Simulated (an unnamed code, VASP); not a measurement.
**Two plane-wave programs on Zr5F**

Contents of INCAR:

```
ALGO = Normal ; EDIFF = 1E-7
EDIFFG = -0.04 ; ENCUT = 600
GGA = PE ; GGA_COMPAT = F
IBRION = 2 ; ISIF = 3
ISMEAR = 0 ; LASPH = T
LCHARG = F ; LREAL = F
LWAVE = F ; NELM = 120
NELMIN = 4 ; NSW = 90
PREC = Accurate ; SIGMA = 0.1
```

Contents of KPOINTS:

```
k-points
0
Gamma
  6 6 2
```

POSCAR

```
Zr5F
1.0
    3.1869839118      0.0000000000      0.0000000000
   -1.5934919559      2.7600090291      0.0000000000
    0.0000000000      0.0000000000     13.9750674076
Zr F
5 1
Direct
    0.6666666667      0.3333333333      0.8715549092
    0.3333333333      0.6666666667      0.6905965813
    0.6666666667      0.3333333333      0.5000000000
    0.3333333333      0.6666666667      0.3094034187
    0.6666666667      0.3333333333      0.1284450908
    0.3333333333      0.6666666667      0.0000000000
```

Input for the unnamed code:

```yaml
crystal:
  lattice:
    - [3.1869839118, 0.0, 0.0]
    - [-1.5934919559, 2.7600090291, 0.0]
    - [0.0, 0.0, 13.9750674076]
  atoms:
    - { symbol: Zr, position: [0.6666666667, 0.3333333333, 0.8715549092] }
    - { symbol: Zr, position: [0.3333333333, 0.6666666667, 0.6905965813] }
    - { symbol: Zr, position: [0.6666666667, 0.3333333333, 0.5] }
    - { symbol: Zr, position: [0.3333333333, 0.6666666667, 0.3094034187] }
    - { symbol: Zr, position: [0.6666666667, 0.3333333333, 0.1284450908] }
    - { symbol: F, position: [0.3333333333, 0.6666666667, 0.0] }
basis:
  ecutwfc: 420
kpoints:
  mp_grid: { grid: [6, 6, 2] }
hamiltonian:
  xc: pbe
scf:
  occupations: { method: gaussian, width: 0.1 }
  lower_state_search: "off"
output:
  forces: true
  stress: true
  eigenvalues: true
relax:
  adjacent_minimum: "off"
  f_tol: 0.04
  max_steps: 70
  cell: { stress_tol: 0.4 }
```

Change from the starting cell: species swapped into the CeMg5 type (P-6m2, No. 187).

Alike in both runs: task relaxation of cell and atoms; functional PBE; k mesh 6 × 6 × 2; occupations gaussian, width 0.1 eV; no spin polarisation.

```csv
,VASP,unnamed code
version,VASP 6.6.1,unnamed code
potentials or method,"VASP PAW PBE potentials, release 64 (Zr_sv, F)","scalar-relativistic, plane waves, PAW"
plane-wave cutoff (eV),600,420
valence electrons in the cell,67,67
```

```csv
,VASP,unnamed code,unnamed code less VASP
"gap on the k mesh at the Fermi level, each at its own relaxed structure (eV)",none,none,-
relaxed volume (Å³/atom),20.43,20.45,+0.020
relaxed length of the cell vector where the two differ most in proportion (Å),14.124,14.079,-0.0449
```

A gap of «none» marks a metal or a gap that the smearing closes.

The k mesh is coarse, so the values compare programs but aren't converged.

Wall times: PBE cell relaxation in the unnamed code, 25 s on one thread of Intel Xeon at 2.7 GHz. The hosts were shared, and the unnamed code was a development build.
